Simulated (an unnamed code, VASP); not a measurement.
## KSr7S8 in VASP and in the unnamed code

```xyz
16
Lattice="0.0000 6.0736 6.0736 6.0736 0.0000 6.0736 6.0736 6.0736 0.0000" Properties=species:S:1:pos:R:3 pbc="T T T"
K     0.0000    0.0000    0.0000
Sr    3.0368    3.0368    0.0000
Sr    3.0368    0.0000    3.0368
Sr    6.0736    3.0368    3.0368
Sr    0.0000    3.0368    3.0368
Sr    3.0368    6.0736    3.0368
Sr    3.0368    3.0368    6.0736
Sr    6.0736    6.0736    6.0736
S     3.0368    3.0368    3.0368
S     6.0736    6.0736    3.0368
S     6.0736    3.0368    6.0736
S     9.1104    6.0736    6.0736
S     3.0368    6.0736    6.0736
S     6.0736    9.1104    6.0736
S     6.0736    6.0736    9.1104
S     9.1104    9.1104    9.1104
```

Alike in both runs: task single point; functional LDA; k mesh 3 × 3 × 3; collinear spin.

|  | VASP | unnamed code |
| --- | --- | --- |
| version | VASP 6.6.1 | unnamed code |
| potentials or method | VASP PAW LDA potentials, release 64 (K_sv, Sr_sv, S), cutoff 400 eV | PAW plane waves |
| occupations | fermi-dirac, width 0.1 eV | fermi-dirac |
| valence electrons in the cell | 127 | 127 |

|  | VASP | unnamed code | unnamed code less VASP |
| --- | --- | --- | --- |
| pressure (GPa) | -3.4 | -3.5 | -0.15 |
| rms of the force components (eV/Å) | 0.170 | 0.171 | +0.0006 |
| net moment per atom (μB) | 0.00 | 0.00 | 0.000 |

LDA's correlation is that of Perdew and Zunger in VASP and of Perdew and Wang (1992) in the unnamed code. Atom by atom the forces differ by 0.001 eV/Å (rms over components). The unnamed code's warnings: seeded moment not kept, stability check not made.
